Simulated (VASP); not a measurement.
Si2Ge:

```
Si Ge
1.0
     4.32345    0.00000    0.00000
    -2.16173    3.74422    0.00000
     0.00000    0.00000    5.27272
Si Ge
4 2
Direct
  0.00000 0.00000 0.50000
  0.00000 0.00000 0.00000
  0.66667 0.33333 0.25000
  0.33333 0.66667 0.75000
  0.66667 0.33333 0.75000
  0.33333 0.66667 0.25000
```

The cell was generated, and may not be a known phase.

```yaml
Program: VASP 6.6.1
Task: relaxation of cell and atoms
Functional: PBE
Potentials_or_basis: VASP PAW PBE potentials, release 64 (Si, Ge_d)
Cutoff: 500 eV
k_mesh: 4 × 4 × 3
Occupations: gaussian, width 0.2 eV
Spin: no spin polarisation
```

At the start: pressure 15.4 GPa; volume 14.23 Å³/atom.

**Question.** How do energy, volume and symmetry change on relaxing?

**Answer.** Over 3 steps the energy falls by 147.8 meV/atom and the volume is 16.37 Å³/atom (+15.1 %); space group P6_3/mmc (No. 194, to 0.1 Å) before and after.

The path:
```tsv
step	energy change (eV)	largest force (eV/Å)	pressure (GPa)	volume (Å³)
1	0.0000	0.0000	15.36	85.35
2	-0.8093	0.0000	-3.23	102.96
3	-0.8869	0.0000	0.14	98.22
```

Final structure:
```xyz
6
Lattice="4.6493 0.0000 0.0000 -2.3247 4.0264 0.0000 0.0000 0.0000 5.2469" Properties=species:S:1:pos:R:3 pbc="T T T"
Si    0.0000    0.0000    2.6234
Si    0.0000    0.0000    5.2469
Si    2.3247    1.3421    1.3117
Si    0.0000    2.6843    3.9352
Ge    2.3247    1.3421    3.9352
Ge    0.0000    2.6843    1.3117
```

Caveat: the k points lie up to 0.40 Å⁻¹ apart in the final cell, too coarse for converged energies and pressures of a metal; the volume moved by over 15 % at a fixed basis, so the end points are rough.

Time and hardware: the PBE cell relaxation behind this (6 atoms in its input) took 47 s of wall time on one MPI rank of Intel Xeon 8481C. Launch command: `mpirun -np 1 vasp_std > vasp.out`. The host was shared with other jobs.
